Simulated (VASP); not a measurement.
# ZnSe (ZnSe (110), 4 layers) in VASP: a series of runs

The runs below take ZnSe (ZnSe (110), 4 layers) through single point, with PBE.

Everything below comes from runs of VASP 6.6.1. Logs are shortened: lines on timing, memory, paths and dates and some standing lists are left out, and cuts for length are marked.

## 1. The cell of the first run

The cell holds a slab with vacuum, 8 atoms: a = 4.054 Å, b = 5.733 Å, c = 22.080 Å, α = 90.00°, β = 90.00°, γ = 90.00°.

## 2. Single point, PBE

Contents of INCAR:

```
SYSTEM = ZnSe
PREC = Accurate
ENCUT = 520
EDIFF = 1E-6
ISMEAR = -1
SIGMA = 0.02
LREAL = .False.
LASPH = .True.
NELM = 100
ALGO = Normal
ISIF = 2
LWAVE = .False.
LCHARG = .True.
LDIPOL = .True.
IDIPOL = 3
DIPOL = 0.5 0.5 0.500
GGA = PE
LELF = .True.
LVHAR = .True.
LVACPOTAV = .True.
NBANDS = 46
```

Contents of KPOINTS:

```
regular mesh
0
Gamma
  6 5 1
  0 0 0
```

Contents of POSCAR:

```
ZnSe
1.0
    4.0536314796      0.0000000000      0.0000000000
    0.0000000000      5.7327006153      0.0000000000
    0.0000000000      0.0000000000     22.0804000000
Zn Se
4 4
Direct
    0.0000000000      0.8257711952      0.3853862533
    0.5000000000      0.3982126266      0.4474400474
    0.0000000000      0.8982123966      0.5525599865
    0.5000000000      0.3257711051      0.6146137442
    0.5000000000      0.6300147852      0.3541778886
    0.0000000000      0.1460016692      0.4569942699
    0.5000000000      0.6460015185      0.5430057098
    0.0000000000      0.1300147035      0.6458220991
```

Potentials or basis: VASP PAW PBE potentials, release 64 (Zn, Se).

On the command line:

```sh
cat potpaw_PBE.64/Zn/POTCAR potpaw_PBE.64/Se/POTCAR > POTCAR
mpirun -np 1 vasp_std > vasp.out
```

OUTCAR:

```text
SYSTEM = ZnSe
   PREC = Accurate
   ENCUT = 520
   EDIFF = 1E-6
   ISMEAR = -1
   LREAL = .False.
   LASPH = .True.
   NELM = 100
   ISIF = 2
   GGA = PE

 ion  position               nearest neighbor table
   1  0.000  0.826  0.385-   5 2.42   5 2.42   6 2.42
   2  0.500  0.398  0.447-   5 2.45   6 2.50   6 2.50   7 2.54
   3  0.000  0.898  0.553-   8 2.45   7 2.50   7 2.50   6 2.54
   4  0.500  0.326  0.615-   8 2.42   8 2.42   7 2.42
   5  0.500  0.630  0.354-   1 2.42   1 2.42   2 2.45
   6  0.000  0.146  0.457-   1 2.42   2 2.50   2 2.50   3 2.54
   7  0.500  0.646  0.543-   4 2.42   3 2.50   3 2.50   2 2.54
   8  0.000  0.130  0.646-   4 2.42   4 2.42   3 2.45

  LATTYP: Found a simple orthorhombic cell.
 ALAT       =     4.0536314796
 B/A-ratio  =     1.4142135624
 C/A-ratio  =     5.4470664418

  Lattice vectors:

 A1 = (   4.0536314796,   0.0000000000,   0.0000000000)
 A2 = (   0.0000000000,   5.7327006153,   0.0000000000)
 A3 = (   0.0000000000,   0.0000000000,  22.0804000000)

Analysis of symmetry for initial positions (statically):
=====================================================================
 Subroutine PRICEL returns:
 Original cell was already a primitive cell.

 Routine SETGRP: Setting up the symmetry group for a
 simple orthorhombic supercell.

 Subroutine GETGRP returns: Found  4 space group operations
 (whereof  2 operations were pure point group operations)
 out of a pool of  8 trial point group operations.

The static configuration has the point symmetry C_1h.
 The point group associated with its full space group is C_2v.

Analysis of symmetry for dynamics (positions and initial velocities):
=====================================================================
 Subroutine PRICEL returns:
 Original cell was already a primitive cell.

 Routine SETGRP: Setting up the symmetry group for a
 simple orthorhombic supercell.

 Subroutine GETGRP returns: Found  4 space group operations
 (whereof  2 operations were pure point group operations)
 out of a pool of  8 trial point group operations.

The dynamic configuration has the point symmetry C_1h.
 The point group associated with its full space group is C_2v.

 Subroutine INISYM returns: Found  4 space group operations
 (whereof  2 operations are pure point group operations),
 and found     1 'primitive' translations

----------------------------------------------------------------------------------------

                                     Primitive cell

  volume of cell :     513.1100

  direct lattice vectors                    reciprocal lattice vectors
     4.053631480  0.000000000  0.000000000     0.246692381  0.000000000  0.000000000
     0.000000000  5.732700615  0.000000000     0.000000000  0.174437855  0.000000000
     0.000000000  0.000000000 22.080400000     0.000000000  0.000000000  0.045289035

  length of vectors
     4.053631480  5.732700615 22.080400000     0.246692381  0.174437855  0.045289035

  position of ions in fractional coordinates (direct lattice)
     0.000000000  0.825771195  0.385386253
     0.500000000  0.398212627  0.447440047
     0.000000000  0.898212397  0.552559987
     0.500000000  0.325771105  0.614613744
     0.500000000  0.630014785  0.354177889
     0.000000000  0.146001669  0.456994270
     0.500000000  0.646001519  0.543005710
     0.000000000  0.130014704  0.645822099

  ion indices of the primitive-cell ions
   primitive index   ion index
                 1           1
                 2           2
                 3           3
                 4           4
                 5           5
                 6           6
                 7           7
                 8           8

----------------------------------------------------------------------------------------

 KPOINTS: regular mesh

Automatic generation of k-mesh.
 Grid dimensions read from file:
 generate k-points for:    6    5    1

 Generating k-lattice:

  Cartesian coordinates                     Fractional coordinates (reciprocal lattice)
     0.041115397  0.000000000  0.000000000     0.166666667  0.000000000  0.000000000
     0.000000000  0.034887571  0.000000000     0.000000000  0.200000000  0.000000000
     0.000000000  0.000000000  0.045289035     0.000000000  0.000000000  1.000000000

  Length of vectors
     0.041115397  0.034887571  0.045289035

  Shift w.r.t. Gamma in fractional coordinates (k-lattice)
     0.000000000  0.000000000  0.000000000

 Subroutine IBZKPT returns following result:
 ===========================================

 Found     12 irreducible k-points:

 Following reciprocal coordinates:
            Coordinates               Weight
  0.000000  0.000000  0.000000      1.000000
  0.166667  0.000000  0.000000      2.000000
  0.333333  0.000000  0.000000      2.000000
  0.500000  0.000000  0.000000      1.000000
  0.000000  0.200000  0.000000      2.000000
  0.166667  0.200000  0.000000      4.000000
  0.333333  0.200000  0.000000      4.000000
  0.500000  0.200000  0.000000      2.000000
  0.000000  0.400000  0.000000      2.000000
  0.166667  0.400000  0.000000      4.000000
  0.333333  0.400000  0.000000      4.000000
  0.500000  0.400000  0.000000      2.000000
   k-points           NKPTS =     12   k-points in BZ     NKDIM =     12   number of bands    NBANDS=     46
   number of dos      NEDOS =    301   number of ions     NIONS =      8
   total plane-waves  NPLWV = 241920
   dimension x,y,z NGX =    30 NGY =   48 NGZ =  168
   dimension x,y,z NGXF=    60 NGYF=   96 NGZF=  336
   ions per type =               4   4
   NGX,Y,Z   is equivalent  to a cutoff of  12.30, 13.92, 12.65 a.u.
   NGXF,Y,Z  is equivalent  to a cutoff of  24.61, 27.84, 25.30 a.u.
 SYSTEM =  ZnSe
   PREC   = accura    normal or accurate (medium, high low for compatibility)
   ISTART =      0    job   : 0-new  1-cont  2-samecut
   ICHARG =      2    charge: 1-file 2-atom 10-const
   ISPIN  =      1    spin polarized calculation?
   LNONCOLLINEAR =      F non collinear calculations
   LSORBIT =      F    spin-orbit coupling
   LASPH  =      T    aspherical Exc in radial PAW
   ENCUT  =  520.0 eV  38.22 Ry    6.18 a.u.   7.54 10.66 41.05*2*pi/ulx,y,z
   NELM   =    100;   NELMIN=  2; NELMDL= -5     # of ELM steps
   EDIFF  = 0.1E-05   stopping-criterion for ELM
   LREAL  =      F    real-space projection
   EDIFFG = 0.1E-04   stopping-criterion for IOM
   NSW    =      0    number of steps for IOM
   IBRION =     -1    ionic relax: 0-MD 1-quasi-New 2-CG
   NFREE  =      0    steps in history (QN), initial steepest desc. (CG)
   ISIF   =      2    stress and relaxation
   ISYM   =      2    0-nonsym 1-usesym 2-fastsym
   POTIM  = 0.5000    time-step for ionic-motion
   TEBEG  =    0.0;   TEEND  =   0.0 temperature during run
   PSTRESS=    0.0 pullay stress
   NELECT =      72.0000    total number of electrons
   NUPDOWN=      -1.0000    fix difference up-down
   EMIN   =  10.00;   EMAX   =-10.00  energy-range for DOS
   EFERMI =   0.00;   METHOD = LEGACY
   ISMEAR =    -1;   SIGMA  =   0.02  broadening in eV -4-tet -1-fermi 0-gaus
   EFERMI_NEDOS =   21; number of points for ismear=-14 and -15
   IALGO  =     38    algorithm
   IMIX   =      4    mixing-type and parameters
     AMIX     =   0.40;   BMIX     =  1.00
     AMIX_MAG =   1.60;   BMIX_MAG =  1.00
  volume/ion in A,a.u.               =      64.14       432.83
  Fermi-wavevector in a.u.,A,eV,Ry     =   0.850711  1.607611  9.846667  0.723710
  Thomas-Fermi vector in A             =   1.966731
   LORBIT       =      0    0 simple, 1 ext, 2 COOP (PROOUT), +10 PAW based schemes
   GGA     = PE    functional components
   LHFCALC =     F    Hartree Fock is set to
   AEXX    =    0.0000 exact exchange contribution
   IVDW    =     0    specifies the selected vdW correction
   LEPSILON=     F    determine dielectric tensor
   LRPA    =     F    only Hartree local field effects (RPA)
 non-spin polarized calculation
  energy-cutoff  :      520.00
  volume of cell :      513.11
 maximum number of plane-waves:     13860
   NGX = 15   NGY = 21   NGZ = 83

 dipolmoment           0.000000      0.000000     -0.000000 electrons x Angstroem

 number of electron      72.0000017 magnetization

 dipolmoment           0.000000      0.000000      0.000002 electrons x Angstroem

 Free energy of the ion-electron system (eV)
  ---------------------------------------------------
  ext. energy  EPLUGINS =         0.00000000
  ---------------------------------------------------
  free energy    TOTEN  =       -23.24703130 eV

  energy without entropy =      -23.24703130  energy(sigma->0) =      -23.24703130

 E-fermi :  -2.7184     XC(G=0):  -3.9537

 val. band max:       -3.1602130761   @ k =   0.0000   0.0000   0.0000
 cond. band min:      -1.3107783165   @ k =   0.0000   0.0000   0.0000
 fundamental gap:      1.8494347597
 Fermi energy:        -2.7183613761

 k-point     1 :       0.0000    0.0000    0.0000
  band No.  band energies     occupation
      1     -15.9648      2.00000
      2     -15.4530      2.00000
      3     -15.0644      2.00000
      4     -15.0486      2.00000
      5      -9.5776      2.00000
      6      -9.5686      2.00000
[... 38 lines left out ...]
     45       2.8503      0.00000
     46       2.9347      0.00000

 k-point     2 :       0.1667    0.0000    0.0000
  band No.  band energies     occupation
      1     -15.8609      2.00000
      2     -15.3831      2.00000
      3     -15.0234      2.00000
      4     -15.0124      2.00000
      5      -9.6011      2.00000
      6      -9.5753      2.00000
[... 38 lines left out ...]
     45       2.5537      0.00000
     46       2.6156      0.00000

 k-point     3 :       0.3333    0.0000    0.0000
  band No.  band energies     occupation
      1     -15.6030      2.00000
      2     -15.2695      2.00000
      3     -14.9656      2.00000
      4     -14.9142      2.00000
      5      -9.5981      2.00000
      6      -9.5526      2.00000
[... 430 lines left out ...]
     45       3.3701      0.00000
     46       3.4787      0.00000

 k-point    12 :       0.5000    0.4000    0.0000
  band No.  band energies     occupation
      1     -15.3300      2.00000
      2     -15.3300      2.00000
      3     -14.8879      2.00000
      4     -14.8879      2.00000
      5      -9.5095      2.00000
      6      -9.5095      2.00000
[... 38 lines left out ...]
     45       3.7366      0.00000
     46       3.7366      0.00000

------------------------ aborting loop because EDIFF is reached ----------------------------------------

  FORCE on cell =-STRESS in cart. coord.  units (eV):
  Direction    XX          YY          ZZ          XY          YZ          ZX
  --------------------------------------------------------------------------------------
  -------------------------------------------------------------------------------------
  Total       -1.2730624     -0.3158160      0.1877501      0.0000000      0.0000000      0.0000000
  in kB       -3.9751161     -0.9861301      0.5862466      0.0000000      0.0000000      0.0000000
  external PRESSURE =      -1.4583332 kB  Pullay stress =       0.0000000 kB

 VOLUME and BASIS-vectors are now :
 -----------------------------------------------------------------------------
  energy-cutoff  :      520.00
  volume of cell :      513.11
      direct lattice vectors                 reciprocal lattice vectors
     4.053631480  0.000000000  0.000000000     0.246692381  0.000000000  0.000000000
     0.000000000  5.732700615  0.000000000     0.000000000  0.174437855  0.000000000
     0.000000000  0.000000000 22.080400000     0.000000000  0.000000000  0.045289035

 POSITION                                       TOTAL-FORCE (eV/Angst)
 -----------------------------------------------------------------------------------
      0.00000      4.73390      8.50948         0.000000      0.003173     -0.002142
      2.02682      2.28283      9.87966         0.000000     -0.000533      0.002864
      0.00000      5.14918     12.20075         0.000000     -0.000533     -0.002864
      2.02682      1.86755     13.57092         0.000000      0.003173      0.002142
      2.02682      3.61169      7.82039         0.000000     -0.009440     -0.030939
      0.00000      0.83698     10.09062         0.000000      0.006800      0.003449
      2.02682      3.70333     11.98978         0.000000      0.006800     -0.003449
      0.00000      0.74534     14.26001         0.000000     -0.009440      0.030939
 -----------------------------------------------------------------------------------
    total drift:                                0.000000     -0.002945      0.000256

  FREE ENERGIE OF THE ION-ELECTRON SYSTEM (eV)
  ---------------------------------------------------
  free  energy   TOTEN  =       -23.2470313027 eV

  energy  without entropy=      -23.2470313027  energy(sigma->0) =      -23.24703130

 vacuum level on the upper side and lower side of the slab         2.571         2.571
```

It took 4.6 min on 1 thread of Intel Xeon 6975P-C (Granite Rapids), shared host; peak memory 0.64 GiB.

Results:

| Quantity | Value |
| --- | --- |
| Free energy | -23.2470 eV |
| Largest force | 0.032 eV/Å |
| Band gap on the k mesh | 1.85 eV, direct |

Forces in eV/Å, atoms in the order of the input:
```
Zn   0.000  0.003 -0.002
Zn   0.000 -0.001  0.003
Zn   0.000 -0.001 -0.003
Zn   0.000  0.003  0.002
Se   0.000 -0.009 -0.031
Se   0.000  0.007  0.003
Se   0.000  0.007 -0.003
Se   0.000 -0.009  0.031
```

## 3. Single point, PBE

Contents of INCAR:

```
  PREC = Accurate
  ENCUT = 520
  EDIFF = 1E-6
  ISMEAR = -1
  SIGMA = 0.02
  LREAL = F
  LASPH = T
  NELM = 80
  ALGO = Normal
  ISIF = 2
  LWAVE = F
  LCHARG = F
  GGA = PE
  NBANDS = 46
```

Contents of KPOINTS:

```
regular mesh
0
Gamma
  6 5 1
```

POSCAR is that of step 2.

Potentials or basis: VASP PAW PBE potentials, release 64 (Zn, Se).

On the command line:

```sh
cat potpaw_PBE.64/Zn/POTCAR potpaw_PBE.64/Se/POTCAR > POTCAR
mpirun -np 1 vasp_std > vasp.out
```

OUTCAR:

```text
PREC = Accurate
   ENCUT = 520
   EDIFF = 1E-6
   ISMEAR = -1
   LREAL = F
   LASPH = T
   NELM = 80
   ISIF = 2
   GGA = PE

 ion  position               nearest neighbor table
   1  0.000  0.826  0.385-   5 2.42   5 2.42   6 2.42
   2  0.500  0.398  0.447-   5 2.45   6 2.50   6 2.50   7 2.54
   3  0.000  0.898  0.553-   8 2.45   7 2.50   7 2.50   6 2.54
   4  0.500  0.326  0.615-   8 2.42   8 2.42   7 2.42
   5  0.500  0.630  0.354-   1 2.42   1 2.42   2 2.45
   6  0.000  0.146  0.457-   1 2.42   2 2.50   2 2.50   3 2.54
   7  0.500  0.646  0.543-   4 2.42   3 2.50   3 2.50   2 2.54
   8  0.000  0.130  0.646-   4 2.42   4 2.42   3 2.45

  LATTYP: Found a simple orthorhombic cell.
 ALAT       =     4.0536314796
 B/A-ratio  =     1.4142135624
 C/A-ratio  =     5.4470664418

  Lattice vectors:

 A1 = (   4.0536314796,   0.0000000000,   0.0000000000)
 A2 = (   0.0000000000,   5.7327006153,   0.0000000000)
 A3 = (   0.0000000000,   0.0000000000,  22.0804000000)
[... 176 lines left out ...]

 val. band max:       -3.1602130758   @ k =   0.0000   0.0000   0.0000
 cond. band min:      -1.3107783163   @ k =   0.0000   0.0000   0.0000
 fundamental gap:      1.8494347596
 Fermi energy:        -2.7183614936

 k-point     1 :       0.0000    0.0000    0.0000
  band No.  band energies     occupation
      1     -15.9648      2.00000
      2     -15.4530      2.00000
      3     -15.0644      2.00000
      4     -15.0486      2.00000
      5      -9.5776      2.00000
      6      -9.5686      2.00000
[... 577 lines left out ...]
     45       3.7366      0.00000
     46       3.7366      0.00000

------------------------ aborting loop because EDIFF is reached ----------------------------------------

  FORCE on cell =-STRESS in cart. coord.  units (eV):
  Direction    XX          YY          ZZ          XY          YZ          ZX
  --------------------------------------------------------------------------------------
  -------------------------------------------------------------------------------------
  Total       -1.2730625     -0.3158159      0.1877502      0.0000000      0.0000000      0.0000000
  in kB       -3.9751162     -0.9861298      0.5862467      0.0000000      0.0000000      0.0000000
  external PRESSURE =      -1.4583331 kB  Pullay stress =       0.0000000 kB

 VOLUME and BASIS-vectors are now :
 -----------------------------------------------------------------------------
  energy-cutoff  :      520.00
  volume of cell :      513.11
      direct lattice vectors                 reciprocal lattice vectors
     4.053631480  0.000000000  0.000000000     0.246692381  0.000000000  0.000000000
     0.000000000  5.732700615  0.000000000     0.000000000  0.174437855  0.000000000
     0.000000000  0.000000000 22.080400000     0.000000000  0.000000000  0.045289035

 POSITION                                       TOTAL-FORCE (eV/Angst)
 -----------------------------------------------------------------------------------
      0.00000      4.73390      8.50948         0.000000      0.003173     -0.002142
      2.02682      2.28283      9.87966         0.000000     -0.000533      0.002864
      0.00000      5.14918     12.20075         0.000000     -0.000533     -0.002864
      2.02682      1.86755     13.57092         0.000000      0.003173      0.002142
      2.02682      3.61169      7.82039         0.000000     -0.009440     -0.030939
      0.00000      0.83698     10.09062         0.000000      0.006800      0.003449
      2.02682      3.70333     11.98978         0.000000      0.006800     -0.003449
      0.00000      0.74534     14.26001         0.000000     -0.009440      0.030939
 -----------------------------------------------------------------------------------
    total drift:                                0.000000     -0.002945      0.000197

  FREE ENERGIE OF THE ION-ELECTRON SYSTEM (eV)
  ---------------------------------------------------
  free  energy   TOTEN  =       -23.2470313028 eV

  energy  without entropy=      -23.2470313028  energy(sigma->0) =      -23.24703130
```

OSZICAR:

```text
N       E                     dE             d eps       ncg     rms          rms(c)
DAV:   1     0.469145933389E+03    0.46915E+03   -0.29165E+04  1120   0.134E+03
DAV:   2     0.328476441593E+02   -0.43630E+03   -0.42562E+03  1300   0.300E+02
DAV:   3    -0.224236575402E+02   -0.55271E+02   -0.54923E+02  1248   0.110E+02
DAV:   4    -0.246809457757E+02   -0.22573E+01   -0.22511E+01  1308   0.201E+01
[... 13 lines left out ...]
DAV:  18    -0.232470225960E+02   -0.36495E-05   -0.32843E-07   946   0.982E-03    0.691E-04
DAV:  19    -0.232470273949E+02   -0.47989E-05   -0.38538E-07   858   0.197E-03    0.769E-04
DAV:  20    -0.232470291208E+02   -0.17259E-05   -0.10821E-07   946   0.697E-03    0.286E-04
DAV:  21    -0.232470307767E+02   -0.16559E-05   -0.64401E-08   866   0.118E-03    0.272E-04
DAV:  22    -0.232470313028E+02   -0.52609E-06   -0.10322E-08   828   0.201E-03
   1 F= -.23247031E+02 E0= -.23247031E+02  d E =-.782993E-11
```

It took 4.7 min on 1 thread of Intel Xeon 6975P-C (Granite Rapids), shared host; peak memory 0.62 GiB.

What came out:

```
Free energy            : -23.2470 eV
Largest force          : 0.032 eV/Å
Band gap on the k mesh : 1.85 eV, direct
```

Forces on the atoms (eV/Å):
```
Zn   0.000  0.003 -0.002
Zn   0.000 -0.001  0.003
Zn   0.000 -0.001 -0.003
Zn   0.000  0.003  0.002
Se   0.000 -0.009 -0.031
Se   0.000  0.007  0.003
Se   0.000  0.007 -0.003
Se   0.000 -0.009  0.031
```
